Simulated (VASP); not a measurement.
# H14SO6 in VASP: notebook, part 2 of 2

VASP 6.6.1. The steps go on from the part before.

## 4. Single point, r2SCAN+D3(BJ)

POSCAR

```
H14SO6
1.0
    6.2144650000      0.0000000000      0.0000000000
    0.0000000000      6.2144650000      0.0000000000
    0.0000000000      0.0000000000      6.2144650000
O H S
6 14 1
Direct
    0.0321186136      1.1410958144      0.6970511540
    0.1600781403      0.7855865308      0.9879852892
    0.6491628805      0.0962271089      0.5390005415
    0.4295945025      0.6753598258      0.3396591662
    0.2112973522      0.5378097712      0.6830998324
    0.5646825592      0.3740788628      0.9026682104
   -0.1175161498      1.0894904067      0.6632912085
    0.0581707355      1.0565189441      0.8349713129
    0.0618074122      0.6746518003      1.0402343565
    0.1912312645      0.7214458525      0.8462192642
    0.6976626307      0.1952219539      0.4333438196
    0.5422671139      0.0077560981      0.4802344208
    0.2981592140      0.7427992595      0.2751483837
    0.5508277865      0.6873640772      0.2394091849
    0.2895985415      0.5140909153      0.5450187587
    0.1065900283      0.4146294170      0.6862215814
    0.5378741372      0.3288295935      0.7580700833
    0.4522191371      0.4816504719      0.9228952130
    0.8241256488      0.3531760176      0.0272428922
    1.1035060942      0.3036464120      0.1530139763
    0.9201596598      0.3641986881      0.2248624781
```

INCAR.step1

```
SYSTEM = H14SO6
PREC = Accurate
ENCUT = 580
ISMEAR = -1
SIGMA = 0.02
LREAL = .FALSE.
LASPH = .TRUE.
NELM = 120
NBANDS = 44
GGA = PE
ALGO = Normal
EDIFF = 1E-5
LWAVE = .TRUE.
LCHARG = .FALSE.
GGA_COMPAT = .FALSE.
```

INCAR.step2

```
SYSTEM = H14SO6
PREC = Accurate
ENCUT = 580
EDIFF = 1E-6
ISMEAR = -1
SIGMA = 0.02
LREAL = .FALSE.
LASPH = .TRUE.
NELM = 120
ALGO = Normal
ISIF = 2
LWAVE = .FALSE.
LCHARG = .TRUE.
METAGGA = R2SCAN
LMIXTAU = .TRUE.
IVDW = 12
VDW_S6 = 1.0
VDW_S8 = 0.78981345
VDW_A1 = 0.49484001
VDW_A2 = 5.73083694
LELF = .TRUE.
LVHAR = .TRUE.
NBANDS = 44
ISTART = 1
GGA_COMPAT = .FALSE.
```

KPOINTS

```
Automatic mesh
0
G
  1 1 1
  0 0 0
```

Started as:

```sh
$ cat potpaw_PBE.64/O/POTCAR potpaw_PBE.64/H/POTCAR potpaw_PBE.64/S/POTCAR > POTCAR
$ cp INCAR.step1 INCAR
$ mpirun -np 1 vasp_gam > vasp.out
$ cp INCAR.step2 INCAR
$ mpirun -np 1 vasp_gam > vasp.out
```

It took 1.7 min on 1 thread of Intel Xeon 8481C, shared host; peak memory 0.37 GiB.

Results (log left out):

| Property | Result |
| --- | --- |
| Free energy | -109.3982 eV |
| Pressure | 0.5 GPa |
| Largest force | 2.549 eV/Å |
| Dispersion energy per atom | -0.018 eV |

Forces in eV/Å, atoms in the order of the input:
```
O   -0.849 -1.460  1.909
O   -0.491  0.279  0.609
O    0.156  0.377  1.610
O   -0.282  0.533 -0.264
O   -0.218 -1.545 -1.761
O   -0.463  0.615  0.510
H    1.008  0.480 -0.135
H    0.178  0.856 -1.523
H   -0.089  0.381  0.285
H    0.247  0.080 -0.249
H    0.382  0.456 -1.063
H   -1.103 -1.156 -0.668
H    1.486 -0.521 -0.203
H   -0.899  0.043  0.243
H   -0.344  0.724  0.976
H    0.608  0.367  0.278
H    0.106 -0.599 -0.548
H    0.268 -0.230 -0.030
H   -0.081  0.064  0.394
H    1.717 -0.702 -0.405
S   -1.337  0.956  0.035
```

Stress tensor (GPa, compression positive):
```
 0.74  0.27  0.44
 0.27 -0.15  0.75
 0.44  0.75  0.98
```

Levels at points of the mesh, in eV from the Fermi level:
```tsv
k point	band 26	band 27	band 28	band 29	band 30	band 31
(0.00, 0.00, 0.00)	-1.03	-0.93	-0.48	4.47	6.09	7.17
```

Caveat: the k points lie up to 1.01 Å⁻¹ apart, too coarse for converged energies, forces and pressures; the PAW data sets were made with another functional, which shifts forces and pressure a little.

## 5. Single point, r2SCAN+D3(BJ)

POSCAR

```
H14SO6
1.0
    6.2144650000      0.0000000000      0.0000000000
    0.0000000000      6.2144650000      0.0000000000
    0.0000000000      0.0000000000      6.2144650000
O H S
6 14 1
Direct
    0.0420631543      1.1406130697      0.7067865054
    0.1324812353      0.7989424673      1.0096766174
    0.6302714715      0.1116105731      0.5105507876
    0.4396677751      0.6988694924      0.3707479244
    0.2258118760      0.5405453245      0.6790286855
    0.5698157444      0.3697663435      0.8916777229
   -0.0842067660      1.0885249173      0.6644176128
    0.1293273033      1.0356643734      0.7763500156
    0.0534398375      0.7262732995      1.1145448562
    0.1209597286      0.7108898352      0.8788688970
    0.7180988227      0.1077003411      0.3748995288
    0.5624619336     -0.0195511601      0.5025694086
    0.3732903798      0.7739684752      0.2424343849
    0.5524852099      0.6080008496      0.3128507442
    0.2253291313      0.5885945130      0.5295387455
    0.1099853326      0.4293853131      0.6565005998
    0.5238584496      0.2895341755      0.7746765007
    0.4947006701      0.5225711304      0.8758919714
    0.7675479707      0.4083698275      0.0615338569
    1.1091542072      0.3251285509      0.1295847672
    0.9199665619      0.3702169052      0.2363035273
```

INCAR.step1

```
PREC = Accurate
ENCUT = 580
ISMEAR = -1
SIGMA = 0.02
LREAL = False
LASPH = True
NELM = 120
NBANDS = 44
GGA = PE
ALGO = Normal
EDIFF = 1E-5
LWAVE = True
LCHARG = False
GGA_COMPAT = False
```

INCAR.step2

```
PREC = Accurate
ENCUT = 580
EDIFF = 1E-6
ISMEAR = -1
SIGMA = 0.02
LREAL = False
LASPH = True
NELM = 120
ALGO = Normal
ISIF = 2
LWAVE = False
LCHARG = False
METAGGA = R2SCAN
LMIXTAU = True
IVDW = 12
VDW_S6 = 1.0
VDW_S8 = 0.78981345
VDW_A1 = 0.49484001
VDW_A2 = 5.73083694
NBANDS = 44
ISTART = 1
GGA_COMPAT = False
```

KPOINTS

```
Automatic mesh
0
Gamma
  1 1 1
```

Started as:

```sh
$ cat potpaw_PBE.64/O/POTCAR potpaw_PBE.64/H/POTCAR potpaw_PBE.64/S/POTCAR > POTCAR
$ cp INCAR.step1 INCAR
$ mpirun -np 1 vasp_gam > vasp.out
$ cp INCAR.step2 INCAR
$ mpirun -np 1 vasp_gam > vasp.out
```

Run time: 1.9 min. Hardware: 1 thread of Intel Xeon 8481C, shared host; peak memory 0.37 GiB.

Results (log left out):

| Property | Result |
| --- | --- |
| Free energy | -108.7088 eV |
| Pressure | 0.8 GPa |
| Largest force | 5.342 eV/Å |
| Dispersion energy per atom | -0.018 eV |

Forces on the atoms (eV/Å):
```
O    4.496  2.708  0.995
O    1.241  1.231 -1.188
O    1.976  1.817 -1.046
O   -0.362  1.231 -1.799
O   -2.338 -0.803 -0.965
O   -0.625  4.752  2.326
H   -4.647 -2.065 -1.362
H   -0.150 -0.438  0.475
H   -1.220 -1.018  1.360
H    0.434 -0.283  0.031
H   -0.511  0.656  1.161
H   -1.731 -2.797  0.070
H    0.623 -0.869  0.958
H   -0.152  0.000  0.081
H    1.009  0.533  0.326
H    1.056  0.073  1.184
H   -0.554 -1.106 -2.180
H    1.134 -3.435 -0.140
H    1.334 -0.791  0.533
H   -1.001  0.222 -0.032
S   -0.011  0.382 -0.790
```

Stress tensor (GPa, compression positive):
```
 0.74  4.32 -0.71
 4.32  0.93 -0.32
-0.71 -0.32  0.66
```

Levels at points of the mesh, in eV from the Fermi level:
```tsv
k point	band 26	band 27	band 28	band 29	band 30	band 31
(0.00, 0.00, 0.00)	-1.49	-1.16	-0.52	3.97	5.93	6.73
```

Caveat: the k points lie up to 1.01 Å⁻¹ apart, too coarse for converged energies, forces and pressures; the atoms stand as in a frame of molecular dynamics; the PAW data sets were made with another functional, which shifts forces and pressure a little.

## 6. Single point, r2SCAN+D3(BJ)

POSCAR

```
H14SO6
1.0
    6.2144650000      0.0000000000      0.0000000000
    0.0000000000      6.2144650000      0.0000000000
    0.0000000000      0.0000000000      6.2144650000
O H S
6 14 1
Direct
    0.0278060943      1.1295421247      0.7134805651
    0.1605769765      0.7899312330      0.9941161468
    0.6341817035      0.0885514682      0.5293295561
    0.4392333049      0.6944765157      0.3306318404
    0.2133409714      0.5268192837      0.6743782449
    0.5557356908      0.3605781029      0.8957971442
   -0.1152955242      1.0780332659      0.6575626381
    0.0890824874      1.0298875285      0.8247532169
    0.0592649568      0.6894559709      1.0703254423
    0.1878681431      0.7110990246      0.8575154901
    0.6937202157      0.1585333573      0.4065997636
    0.5532897844     -0.0256820177      0.4619866714
    0.3371971682      0.7180988227      0.2051504031
    0.5511817992      0.6225958309      0.2433515999
    0.2813757902      0.5585034271      0.5353316818
    0.1298100480      0.3943702314      0.6843227856
    0.5676273018      0.2808608625      0.7584240960
    0.4323783302      0.4562259181      0.8600579455
    0.7937770991      0.3662101243      0.0355139179
    1.0705668147      0.2763552454      0.0901928002
    0.9233940492      0.3729363670      0.2209039716
```

INCAR.step1

```
SYSTEM = H14SO6
PREC     = Accurate       ! precision mode
ENCUT    = 580            ! plane-wave cutoff, eV
ISMEAR   = -1             ! smearing method
SIGMA    = 0.02           ! smearing width, eV
LREAL    = .FALSE.        ! projectors in reciprocal space
LASPH    = .TRUE.         ! aspherical terms in the spheres
NELM     = 120            ! most SCF steps
NBANDS   = 44             ! bands
GGA      = PE             ! functional
ALGO     = Normal         ! electronic algorithm
EDIFF    = 1E-5           ! SCF threshold, eV
LWAVE    = .TRUE.         ! write WAVECAR
LCHARG   = .FALSE.        ! write CHGCAR
GGA_COMPAT= .FALSE.
```

INCAR.step2

```
SYSTEM = H14SO6
PREC     = Accurate       ! precision mode
ENCUT    = 580            ! plane-wave cutoff, eV
EDIFF    = 1E-6           ! SCF threshold, eV
ISMEAR   = -1             ! smearing method
SIGMA    = 0.02           ! smearing width, eV
LREAL    = .FALSE.        ! projectors in reciprocal space
LASPH    = .TRUE.         ! aspherical terms in the spheres
NELM     = 120            ! most SCF steps
ALGO     = Normal         ! electronic algorithm
ISIF     = 2              ! what is computed and relaxed
LWAVE    = .FALSE.        ! write WAVECAR
LCHARG   = .FALSE.        ! write CHGCAR
METAGGA  = R2SCAN         ! meta-GGA
LMIXTAU  = .TRUE.       
IVDW     = 12             ! dispersion correction
VDW_S6   = 1.0          
VDW_S8   = 0.78981345   
VDW_A1   = 0.49484001   
VDW_A2   = 5.73083694   
NBANDS   = 44             ! bands
ISTART   = 1            
GGA_COMPAT= .FALSE.
```

KPOINTS

```
Automatic mesh
0
G
  1 1 1
  0 0 0
```

Potentials or basis: VASP PAW PBE potentials, release 64 (O, H, S).

Started as:

```sh
$ cat potpaw_PBE.64/O/POTCAR potpaw_PBE.64/H/POTCAR potpaw_PBE.64/S/POTCAR > POTCAR
$ cp INCAR.step1 INCAR
$ mpirun -np 1 vasp_gam > vasp.out
$ cp INCAR.step2 INCAR
$ mpirun -np 1 vasp_gam > vasp.out
```

Wall time 84 s (1 thread of Intel Xeon 8481C, shared host); peak memory 0.37 GiB.

It converged, with:

- Free energy: -110.1557 eV
- Pressure: -1.6 GPa
- Largest force: 2.034 eV/Å
- Dispersion energy per atom: -0.018 eV

Forces on the atoms (eV/Å):
```
O   -0.171 -0.579  0.489
O   -0.485 -0.647  0.783
O   -0.395 -0.309  0.497
O    0.028 -0.444 -1.984
O    0.374  0.773  0.234
O   -0.831  0.144 -1.012
H    1.187  0.142  0.719
H   -0.993  0.511 -0.997
H    0.468  0.808 -0.583
H   -0.096 -0.184  0.042
H    0.702  0.797 -0.764
H   -0.399 -0.663  0.214
H    0.215  0.491  0.905
H   -0.200  0.231  1.002
H   -0.223 -0.338  0.128
H   -0.055 -0.527 -0.533
H    0.140 -0.010  0.649
H    0.667 -0.447  0.083
H   -0.152  0.331  0.885
H   -0.003  0.066  0.658
S    0.224 -0.147 -1.415
```

Stress tensor (GPa, compression positive):
```
-1.18  0.08 -0.27
 0.08 -0.78 -0.05
-0.27 -0.05 -2.96
```

Levels at points of the mesh, in eV from the Fermi level:
```tsv
k point	band 25	band 26	band 27	band 28	band 29	band 30	band 31	band 32
(0.00, 0.00, 0.00)	-1.47	-1.19	-1.04	-0.58	4.46	5.92	7.25	7.82
```

Caveat: the k points lie up to 1.01 Å⁻¹ apart, too coarse for converged energies, forces and pressures; the PAW data sets were made with another functional, which shifts forces and pressure a little.

## 7. Summary

| cell | pressure (GPa) | largest force (eV/Å) |
| --- | --- | --- |
| as given, atomic positions A | 2.3 | 5.07 |
| as given, atomic positions B | 0.9 | 3.84 |
| as given, atomic positions C | 0.5 | 2.55 |
| as given, atomic positions D | 0.8 | 5.34 |
| as given, atomic positions E | -1.6 | 2.03 |

Alike in all rows: task single point; level r2SCAN+D3(BJ); potentials or basis VASP PAW PBE potentials, release 64 (O, H, S); no spin polarisation; k mesh 1 × 1 × 1; cutoff (eV) 580; smearing fermi-dirac 0.02 eV.

Caveats: all runs use coarse meshes; the PAW data sets were made with another functional, which shifts forces and pressure a little; the atoms stand as in a frame of molecular dynamics (at least some runs).

Absolute energies hang on the potentials; compare differences alone.
